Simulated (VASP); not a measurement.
Write the native input for VASP 6.6.1 that does the following.

| Property | Result |
| --- | --- |
| Task | single point |
| Functional | PBE |
| Potentials or basis | VASP PAW PBE potentials, release 64 (In_d, P) |
| Cutoff | 500 eV |
| k mesh | 1 × 1 × 1 |
| Occupations | gaussian, width 0.01 eV |
| Spin | no spin polarisation |
| Dipole correction | no |
| Further INCAR settings | LREAL = Auto; ALGO = Normal; EDIFF = 1e-06; NBANDS = 166 |

The structure of InP lies in POSCAR:

```
InP
1.0
   -5.9074922161      5.9074922161     -5.9074922161
    5.9074922161      5.9074922161      5.9074922161
    5.9074922161     -5.9074922161     -5.9074922161
In P
16 16
Direct
    0.0000000000      0.0000000000      0.0000000000
    0.0000000000      0.2500000000      0.7500000000
    0.0000000000      0.5000000000      0.5000000000
    0.0000000000      0.7500000000      0.2500000000
    0.2500000000      0.0000000000      0.7500000000
    0.2500000000      0.2500000000      0.5000000000
    0.2500000000      0.5000000000      0.2500000000
    0.2500000000      0.7500000000      0.0000000000
    0.5000000000      0.0000000000      0.5000000000
    0.5000000000      0.2500000000      0.2500000000
    0.5000000000      0.5000000000      0.0000000000
    0.5000000000      0.7500000000      0.7500000000
    0.7500000000      0.0000000000      0.2500000000
    0.7500000000      0.2500000000      0.0000000000
    0.7500000000      0.5000000000      0.7500000000
    0.7500000000      0.7500000000      0.5000000000
    0.0000000000      0.0000000000      0.7500000000
    0.0000000000      0.2500000000      0.5000000000
    0.0000000000      0.5000000000      0.2500000000
    0.0000000000      0.7500000000      0.0000000000
    0.2500000000      0.0000000000      0.5000000000
    0.2500000000      0.2500000000      0.2500000000
    0.2500000000      0.5000000000      0.0000000000
    0.2500000000      0.7500000000      0.7500000000
    0.5000000000      0.0000000000      0.2500000000
    0.5000000000      0.2500000000      0.0000000000
    0.5000000000      0.5000000000      0.7500000000
    0.5000000000      0.7500000000      0.5000000000
    0.7500000000      0.0000000000      0.0000000000
    0.7500000000      0.2500000000      0.7500000000
    0.7500000000      0.5000000000      0.5000000000
    0.7500000000      0.7500000000      0.2500000000
```

The input as run:

INCAR

```
PREC     = Accurate       # precision mode
ENCUT    = 500            # plane-wave cutoff, eV
EDIFF    = 1E-6           # SCF threshold, eV
ISMEAR   = 0              # smearing method
SIGMA    = 0.01           # smearing width, eV
LREAL    = Auto         
LASPH    = T              # aspherical terms in the spheres
NELM     = 120            # most SCF steps
ALGO     = Normal         # electronic algorithm
ISIF     = 2              # what is computed and relaxed
LWAVE    = F              # write WAVECAR
LCHARG   = F              # write CHGCAR
GGA      = PE             # functional
NBANDS   = 166            # bands
GGA_COMPAT= F
```

KPOINTS

```
Automatic mesh
0
Gamma
  1 1 1
```

Potentials or basis: VASP PAW PBE potentials, release 64 (In_d, P).

Command:

```sh
$ cat potpaw_PBE.64/In_d/POTCAR potpaw_PBE.64/P/POTCAR > POTCAR
$ mpirun -np 1 vasp_gam > vasp.out
```

It gave:

```json
{
 "Pressure": "1.7 GPa"
}
```

Caveat: the k points lie up to 0.75 Å⁻¹ apart.

It took 4.7 min on 1 thread of Intel Xeon 8481C, with other jobs on the host, peak memory 0.92 GiB.
